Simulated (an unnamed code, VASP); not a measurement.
# One calculation of PbSe, two programs

Contents of INCAR:

```
SYSTEM = PbSe
  PREC = Accurate
  ENCUT = 520
  EDIFF = 1E-6
  ISMEAR = 0
  SIGMA = 0.05
  LREAL = .FALSE.
  LASPH = .TRUE.
  NELM = 100
  ALGO = Normal
  ISIF = 2
  LWAVE = .FALSE.
  LCHARG = .TRUE.
  GGA = PS
  LELF = .TRUE.
  LVHAR = .TRUE.
  NBANDS = 17
```

Contents of KPOINTS:

```
regular mesh
0
G
  10 10 10
  0 0 0
```

File POSCAR:

```
PbSe
1.0
   -0.0305147209      3.0514720916      3.0514720916
    3.0514720916     -0.0305147209      3.0514720916
    3.0209573707      3.0209573707      0.0000000000
Pb Se
1 1
Direct
    0.5000000000      0.5000000000      0.5000000000
    0.0000000000      0.0000000000      0.0000000000
```

Input for the unnamed code:

```yaml
crystal:
  lattice:
    - [-0.0305147209, 3.0514720916, 3.0514720916]
    - [3.0514720916, -0.0305147209, 3.0514720916]
    - [3.0209573707, 3.0209573707, 0.0]
  atoms:
    - { symbol: Pb, position: [0.5, 0.5, 0.5] }
    - { symbol: Se, position: [0.0, 0.0, 0.0] }
basis:
  ecutwfc: 420
  ecutrho_ratio: 4
kpoints:
  mp_grid: { grid: [10, 10, 10] }
hamiltonian:
  xc: pbesol
scf:
  occupations: { method: gaussian, width: 0.05 }
output:
  forces: true
  stress: true
  eigenvalues: true
```

Change from the starting cell: strain e6 = -0.02, atoms carried along.

Alike in both runs: task single point; functional PBEsol; k mesh 10 × 10 × 10; occupations gaussian, width 0.05 eV; no spin polarisation.

|  | VASP | unnamed code |
| --- | --- | --- |
| version | VASP 6.6.1 | unnamed code |
| potentials or method | VASP PAW PBE potentials, release 64 (Pb_d, Se) | scalar-relativistic, plane waves, PAW |
| plane-wave cutoff (eV) | 520 | 420 |
| valence electrons in the cell | 20 | 30 |

|  | VASP | unnamed code | unnamed code less VASP |
| --- | --- | --- | --- |
| gap on the k mesh at the Fermi level (eV) | 0.08 | 0.07 | -0.003 |
| least direct gap on the mesh (eV) | 0.17 | 0.16 | -0.003 |
| pressure (GPa) | 0.0 | 0.0 | +0.01 |
| traceless stress, the component that is largest in VASP (GPa) | 0.34 | 0.34 | -0.001 |

VASP's potentials were made for PBE, not for PBEsol. The functional is the same, so the differences come from potentials, cutoffs and numerics. VASP's potentials hold 20 valence electrons a cell and the unnamed code's 30, so a difference there can come from the potentials and not from the codes.

Spin-orbit coupling is off throughout.
